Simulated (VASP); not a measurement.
Input of a VASP 6.6.1 run:

The input INCAR:

```
SYSTEM = CdSe
PREC     = Accurate       ! precision mode
ENCUT    = 520            ! plane-wave cutoff, eV
EDIFF    = 1E-6           ! SCF threshold, eV
ISMEAR   = 0              ! smearing method
SIGMA    = 0.1            ! smearing width, eV
LREAL    = .FALSE.        ! projectors in reciprocal space
LASPH    = .TRUE.         ! aspherical terms in the spheres
NELM     = 60             ! most SCF steps
ALGO     = Normal         ! electronic algorithm
ISIF     = 2              ! what is computed and relaxed
LWAVE    = .FALSE.        ! write WAVECAR
LCHARG   = .TRUE.         ! write CHGCAR
GGA      = PE             ! functional
LELF     = .TRUE.         ! ELF
LVHAR    = .TRUE.       
NBANDS   = 16             ! bands
```

KPOINTS

```
regular mesh
0
G
  16 16 16
  0 0 0
```

File POSCAR:

```
CdSe
1.0
    0.0000000000      2.8685823229      2.8685823229
    2.8685823229      0.0000000000      2.8685823229
    2.8685823229      2.8685823229      0.0000000000
Cd Se
1 1
Direct
    0.5000000000      0.5000000000      0.5000000000
    0.0000000000      0.0000000000      0.0000000000
```

Potentials or basis: VASP PAW PBE potentials, release 64 (Cd, Se).

Run with:

```console
$ cat potpaw_PBE.64/Cd/POTCAR potpaw_PBE.64/Se/POTCAR > POTCAR
$ mpirun -np 1 vasp_std > vasp.out
```

Task: Estimate the band gap on the k mesh.

Result: Zero (bands 9 and 10 overlap by 0.44 eV).

Task: Estimate the pressure.

Result: 0.3 GPa.

Caveat: semilocal functionals underestimate gaps, and a narrow one can read as zero.

Time and hardware: the PBE single point behind this (2 atoms in its input) took 40 s of wall time on one MPI rank of Intel Xeon 6975P-C (Granite Rapids). The host was shared with other jobs, which can slow a run.
